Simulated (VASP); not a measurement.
Here is a VASP 6.6.1 calculation.

POSCAR

```
CuO
1.0
    3.8622903560      0.0000000000      0.0000000000
    0.0000000000      3.8622903560      0.0000000000
    0.0000000000      0.0000000000      3.2757626730
Cu O
2 2
Direct
    0.0000000000      0.0000000000      0.0000000000
    0.5000000000      0.5000000000      0.0000000000
    0.5000000000      0.0000000000     -0.0006056856
    0.0000000000      0.5000000000      1.0006056856
```

Contents of INCAR.step1:

```
SYSTEM = CuO
PREC = Accurate
ENCUT = 900
ISMEAR = -1
SIGMA = 0.05
LREAL = .FALSE.
LASPH = .TRUE.
NELM = 200
LMAXMIX = 4
LDAU = .TRUE.
LDAUTYPE = 2
LDAUL = 2 -1
LDAUU = 5.3 0
LDAUJ = 0 0
NBANDS = 33
GGA = PE
ALGO = Normal
EDIFF = 1E-5
LWAVE = .TRUE.
LCHARG = .FALSE.
GGA_COMPAT = .FALSE.
```

The input INCAR.step2:

```
SYSTEM = CuO
PREC = Accurate
ENCUT = 900
EDIFF = 1E-6
ISMEAR = -1
SIGMA = 0.05
LREAL = .FALSE.
LASPH = .TRUE.
NELM = 200
ALGO = Normal
ISIF = 2
LWAVE = .FALSE.
LCHARG = .FALSE.
LMAXMIX = 4
LDAU = .TRUE.
LDAUTYPE = 2
LDAUL = 2 -1
LDAUU = 5.3 0
LDAUJ = 0 0
LDAUPRINT = 1
METAGGA = R2SCAN
LMIXTAU = .TRUE.
NBANDS = 33
ISTART = 1
GGA_COMPAT = .FALSE.
```

File KPOINTS:

```
Automatic mesh
0
G
  8 8 6
  0 0 0
```

Potentials or basis: VASP PAW PBE potentials, release 64 (Cu_sv_GW, O).

Command:

```bash
$ cat potpaw_PBE.64/Cu_sv_GW/POTCAR potpaw_PBE.64/O/POTCAR > POTCAR
$ cp INCAR.step1 INCAR
$ mpirun -np 1 vasp_std > vasp.out
$ cp INCAR.step2 INCAR
$ mpirun -np 1 vasp_std > vasp.out
```

Problem. Predict the largest force.

Solution. 0.003 eV/Å.

Problem. What does it give for the pressure?

Solution. -3.0 GPa.

Problem. What does it give for the band gap on the k mesh?

Solution. Zero (bands 25 and 26 overlap by 3.41 eV).

Forces on the atoms (eV/Å):
```
Cu   0.000  0.000  0.000
Cu   0.000  0.000  0.000
O    0.000  0.000  0.003
O    0.000  0.000 -0.003
```

Caveat: the stress differs along the axes, from -5 to 1 GPa; the PAW data sets were made with another functional, which shifts forces and pressure a little; U without spin polarisation on a metal has little footing.

Cost: the r2SCAN+U single point behind this (4 atoms in its input) took 8.4 min (wall time) on one MPI rank of Intel Xeon 6975P-C (Granite Rapids). The host was shared with other jobs, which can slow a run.
